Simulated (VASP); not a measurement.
Set up this calculation in VASP 6.6.1, as the native input.

- Task: single point
- Functional: PBEsol
- Potentials or basis: VASP PAW PBE potentials, release 64 (Si, S)
- Cutoff: 500 eV
- k mesh: 6 × 6 × 6
- Occupations: gaussian, width 0.02 eV
- Spin: no spin polarisation
- Dipole correction: no
- Further INCAR settings: ALGO = Normal; EDIFF = 1e-06; NBANDS = 25

The structure of SiS2 lies in POSCAR:

```
SiS2
1.0
   -2.8229311072      2.8229311072      4.3298296785
    2.8229311072     -2.8229311072      4.3298296785
    2.8229311072      2.8229311072     -4.3298296785
Si S
2 4
Direct
    0.0000000000      0.0000000000      0.0000000000
    0.7500000000      0.2500000000      0.5000000000
    0.3750000000      0.3385118611      0.4635118611
    0.6614881389      0.1250000000      0.0364881389
    0.8750000000      0.9114881389      0.5364881389
    0.0885118611      0.6250000000      0.9635118611
```

The input as run:

INCAR

```
ALGO     = Normal         # electronic algorithm
EDIFF    = 1E-6           # SCF threshold, eV
ENCUT    = 500            # plane-wave cutoff, eV
GGA      = PS             # functional
GGA_COMPAT= F            
ISIF     = 2              # what is computed and relaxed
ISMEAR   = 0              # smearing method
LASPH    = T              # aspherical terms in the spheres
LCHARG   = F              # write CHGCAR
LREAL    = F              # projectors in reciprocal space
LWAVE    = F              # write WAVECAR
NBANDS   = 25             # bands
NELM     = 120            # most SCF steps
PREC     = Accurate       # precision mode
SIGMA    = 0.02           # smearing width, eV
```

KPOINTS

```
k-points
0
Gamma
  6 6 6
```

Potentials or basis: VASP PAW PBE potentials, release 64 (Si, S).

Launch:

```console
$ cat potpaw_PBE.64/Si/POTCAR potpaw_PBE.64/S/POTCAR > POTCAR
$ mpirun -np 1 vasp_std > vasp.out
```

It gave:

```yaml
Pressure: -1.4 GPa
Largest_force: 0.004 eV/Å
Band_gap_on_the_k_mesh: 3.19 eV (least direct gap 3.33 eV)
```

Caveat: the PAW data sets were made with another functional, which shifts forces and pressure a little.

Run time: 4 min on 1 thread of AMD EPYC 7R13 (shared host), peak memory 0.31 GiB.
